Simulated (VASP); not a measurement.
Set up this calculation in VASP 6.6.1, as the native input.

| Item | Value |
| --- | --- |
| Task | single point |
| Functional | PBE |
| Potentials or basis | VASP PAW PBE potentials, release 64 (Sn_d, Te) |
| Cutoff | 500 eV |
| k mesh | 3 × 3 × 3 |
| Occupations | methfessel-paxton, width 0.02 eV |
| Spin | no spin polarisation |
| Dipole correction | no |
| Further INCAR settings | ALGO = Normal; EDIFF = 1e-06; NBANDS = 24 |

The structure of SnTe3 lies in POSCAR:

```
SnTe3
1.0
    5.8085919565      0.0000000000      0.0000000000
    0.0000000000      5.8085919565      0.0000000000
    0.0000000000      0.0000000000      5.8085919565
Sn Te
1 3
Direct
    0.0000000000      0.0000000000      0.0000000000
    0.5000000000      0.0000000000      0.0000000000
    0.0000000000      0.0000000000      0.5000000000
    0.0000000000      0.5000000000      0.0000000000
```

One way to write it, as run:

INCAR

```
SYSTEM = SnTe3
PREC = Accurate
ENCUT = 500
EDIFF = 1E-6
ISMEAR = 1
SIGMA = 0.02
LREAL = .False.
LASPH = .True.
NELM = 120
ALGO = Normal
ISIF = 2
LWAVE = .False.
LCHARG = .True.
GGA = PE
LELF = .True.
LVHAR = .True.
NBANDS = 24
GGA_COMPAT = .False.
```

KPOINTS

```
regular mesh
0
Gamma
  3 3 3
  0 0 0
```

Potentials or basis: VASP PAW PBE potentials, release 64 (Sn_d, Te).

Launch:

```bash
$ cat potpaw_PBE.64/Sn_d/POTCAR potpaw_PBE.64/Te/POTCAR > POTCAR
$ mpirun -np 1 vasp_std > vasp.out
```

It gave:

```
Pressure               : 0.0 GPa
Band gap on the k mesh : zero (bands 16 and 17 overlap by 0.57 eV)
```

Caveat: the k points lie up to 0.36 Å⁻¹ apart, too coarse for converged energies and pressures of a metal; semilocal functionals underestimate gaps, and a narrow one can read as zero; spin-orbit coupling is left out, which moves the levels of the heavy elements.

Run time: 33 s on 1 thread of Intel Xeon 8259CL, with other jobs on the host, peak memory 0.25 GiB.
